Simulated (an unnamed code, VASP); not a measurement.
KPt in VASP and in the unnamed code

POSCAR

```
KPt
1.0
    3.0008472788      0.0000000000      0.0000000000
   -1.5004236394      2.5988099763      0.0000000000
    0.0000000000      0.0000000000      5.3455780000
Pt K
1 1
Direct
    0.6666666667      0.3333333333      0.0000000000
    0.0000000000      0.0000000000      0.5000000000
```

The input INCAR.step1:

```
SYSTEM = KPt
  ALGO = Normal
  EDIFF = 1E-4
  ENCUT = 600
  GGA = PE
  ISMEAR = -1
  LASPH = .TRUE.
  LCHARG = .FALSE.
  LREAL = .FALSE.
  LWAVE = .TRUE.
  NELM = 60
  PREC = Accurate
  SIGMA = 0.05
```

File INCAR.step2:

```
SYSTEM = KPt
  ALGO = Normal
  EDIFF = 1E-6
  EDIFFG = -0.01
  ENCUT = 600
  IBRION = 2
  ISIF = 3
  ISMEAR = -1
  ISTART = 1
  LASPH = .TRUE.
  LCHARG = .FALSE.
  LMIXTAU = .TRUE.
  LREAL = .FALSE.
  LWAVE = .FALSE.
  METAGGA = R2SCAN
  NELM = 60
  NSW = 60
  PREC = Accurate
  SIGMA = 0.05
```

File KPOINTS:

```
k-points
0
G
  10 10 5
  0 0 0
```

The input input.yaml:

```yaml
crystal:
  lattice:
    - [3.0008472788, 0.0, 0.0]
    - [-1.5004236394, 2.5988099763, 0.0]
    - [0.0, 0.0, 5.345578]
  atoms:
    - { symbol: Pt, position: [0.6666666667, 0.3333333333, 0.0] }
    - { symbol: K, position: [0.0, 0.0, 0.5] }
hamiltonian:
  xc: r2scan
  pseudopotentials: { kind: paw }
kpoints:
  mp_grid: { grid: [10, 10, 5] }
scf:
  occupations: { method: fermi_dirac, width: 0.05 }
output:
  forces: true
  stress: true
  eigenvalues: true
relax:
  f_tol: 0.01
  max_steps: 40
  cell: { stress_tol: 0.05 }
```

Alike in both runs: task relaxation of cell and atoms; functional r2SCAN; k mesh 10 × 10 × 5; occupations fermi-dirac, width 0.05 eV; no spin polarisation.

```csv
,VASP,unnamed code
version,VASP 6.6.1,unnamed code
potentials or method,"VASP PAW PBE potentials, release 64 (Pt, K_sv)",unnamed-code PAW
plane-wave cutoff (eV),600,500
valence electrons in the cell,19,27
```

```tsv
	VASP	unnamed code	unnamed code less VASP
gap on the k mesh at the Fermi level, each at its own relaxed structure (eV)	none	none	-
relaxed volume (Å³/atom)	20.22	20.14	-0.083
relaxed length of the cell vector where the two differ most in proportion (Å)	5.328	5.318	-0.0106
```

VASP's potentials were made for PBE, not for r2SCAN. A gap of «none» marks a metal or a gap that the smearing closes. VASP's potentials hold 19 valence electrons a cell and the unnamed code's 27, so a difference there can come from the potentials and not from the codes.

Spin-orbit coupling is off throughout. Noted on the unnamed code's run: the plane-wave basis is chosen anew once the cell has moved, so the energies of steps on either side of that aren't comparable.

Run times:

|  | VASP | unnamed code |
| --- | --- | --- |
| wall time | not given | 19 s |
| run on | 1 core | 2 threads |
| processor | Intel Xeon 6975P-C | Arm Neoverse V1 |
| launch command | `mpirun -np 1 vasp_std > vasp.out` | `dft run input.yaml --threads 2 --pin off --max-ram 5632MiB --backend cpu --events-out ev --progress --plain --runs-dir out` |

Each run was timed once on a host shared with other jobs, which can slow it. The unnamed code's time covers its whole relaxation, of 5 steps. The unnamed code was a development build.
